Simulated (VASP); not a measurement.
A run of VASP 6.6.1 is set up as follows.

Contents of POSCAR:

```
YbB2
1.0
    1.6168510000      2.8004650000      0.0000000000
   -1.6168510000      2.8004650000      0.0000000000
    0.0000000000      0.0000000000      3.7124440000
Yb B
1 2
Direct
    0.0000000000      0.0000000000      0.0000000000
    0.3333000000      0.3334000000      0.5000000000
    0.6666000000      0.6667000000      0.5000000000
```

Contents of INCAR.step1:

```
PREC = Accurate
ENCUT = 800
ISMEAR = -1
SIGMA = 0.0575
LREAL = F
LASPH = T
NELM = 200
NBANDS = 22
GGA = PE
ALGO = Normal
EDIFF = 1E-5
LWAVE = T
LCHARG = F
GGA_COMPAT = F
LMAXMIX = 6
```

File INCAR.step2:

```
PREC = Accurate
ENCUT = 800
EDIFF = 1E-6
ISMEAR = -1
SIGMA = 0.0575
LREAL = F
LASPH = T
NELM = 200
ALGO = Normal
ISIF = 2
LWAVE = F
LCHARG = F
METAGGA = R2SCAN
LMIXTAU = T
NBANDS = 22
ISTART = 1
GGA_COMPAT = F
LMAXMIX = 6
```

File KPOINTS:

```
regular mesh
0
Gamma
  8 8 6
```

Potentials or basis: VASP PAW PBE potentials, release 64 (Yb, B).

Command:

```bash
$ cat potpaw_PBE.64/Yb/POTCAR potpaw_PBE.64/B/POTCAR > POTCAR
$ cp INCAR.step1 INCAR
$ mpirun -np 1 vasp_std > vasp.out
$ cp INCAR.step2 INCAR
$ mpirun -np 1 vasp_std > vasp.out
```

**Question.** Estimate the band gap on the k mesh.

**Answer.** Zero (bands 15 and 16 overlap by 1.34 eV).

**Question.** Estimate the pressure.

**Answer.** 5.1 GPa.

Stress tensor (GPa, compression positive):
```
 2.32  0.00  0.00
 0.00  2.32  0.00
 0.00  0.00 10.75
```

Caveat: the stress differs along the axes, from 2 to 11 GPa; the PAW data sets were made with another functional, which shifts forces and pressure a little; spin-orbit coupling is left out, which moves the levels of the heavy elements. Spin polarisation is off, so any magnetic state and its effect on volume and gap are missing.

Cost: the r2SCAN single point behind this (3 atoms in its input) took 9.7 min of wall time on one MPI rank of Intel Xeon (Emerald Rapids). The host was shared with other jobs, which can slow a run.
